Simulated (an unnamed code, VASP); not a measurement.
# Two plane-wave programs on Sr

Contents of INCAR:

```
ALGO = Normal
EDIFF = 1E-7
EDIFFG = -0.05
ENCUT = 500
GGA = PE
GGA_COMPAT = F
IBRION = 2
ISIF = 3
ISMEAR = 0
LASPH = T
LCHARG = F
LREAL = F
LWAVE = F
NELM = 120
NELMIN = 4
NSW = 80
PREC = Accurate
SIGMA = 0.1
```

KPOINTS

```
k-points
0
Gamma
  8 8 8
```

File POSCAR:

```
Sr
1.0
    0.0000000000      2.4028093851      2.4028093851
    2.4028093851      0.0000000000      2.4028093851
    2.4028093851      2.4028093851      0.0000000000
Sr
1
Direct
    0.0000000000      0.0000000000      0.0000000000
```

Input for the unnamed code:

```yaml
crystal:
  lattice:
    - [0.0, 2.4028093789, 2.4028093789]
    - [2.4028093789, 0.0, 2.4028093789]
    - [2.4028093789, 2.4028093789, 0.0]
  atoms:
    - { symbol: Sr, position: [0.0, 0.0, 0.0] }
basis:
  ecutwfc: 420
kpoints:
  mp_grid: { grid: [8, 8, 8] }
hamiltonian:
  xc: pbe
scf:
  occupations: { method: gaussian, width: 0.1 }
output:
  forces: true
  stress: true
  eigenvalues: true
relax:
  adjacent_minimum: "off"
  f_tol: 0.05
  max_steps: 60
  cell: { stress_tol: 0.5 }
```

Alike in both runs: task relaxation of cell and atoms; functional PBE; k mesh 8 × 8 × 8; occupations gaussian, width 0.1 eV; no spin polarisation.

|  | VASP | unnamed code |
| --- | --- | --- |
| version | VASP 6.6.1 | unnamed code |
| potentials or method | VASP PAW PBE potentials, release 64 (Sr_sv), cutoff 500 eV | scalar-relativistic, plane waves, PAW |
| valence electrons in the cell | 10 | 10 |

```tsv
	VASP	unnamed code	unnamed code less VASP
gap on the k mesh at the Fermi level, each at its own relaxed structure (eV)	none	none	-
relaxed volume (Å³/atom)	54.09	53.95	-0.141
relaxed cell length with the largest relative difference (Å)	4.245	4.241	-0.0037
```

A gap of «none» marks a metal or a gap that the smearing closes.

Noted on VASP's run: the volume moved by over 15 %.

Run times:

- unnamed code: 9.5 s of wall time on 1 thread of an AMD EPYC 7R43 (Zen 3), started by `dft run input.yaml --threads 1 --pin off --max-ram 2560MiB --backend cpu --events-out ev --progress --plain --runs-dir out`.

Each time is that of a single run on a host shared with other jobs, which can slow it. The unnamed code's time covers its whole relaxation, of 9 steps. The unnamed code was a development build.
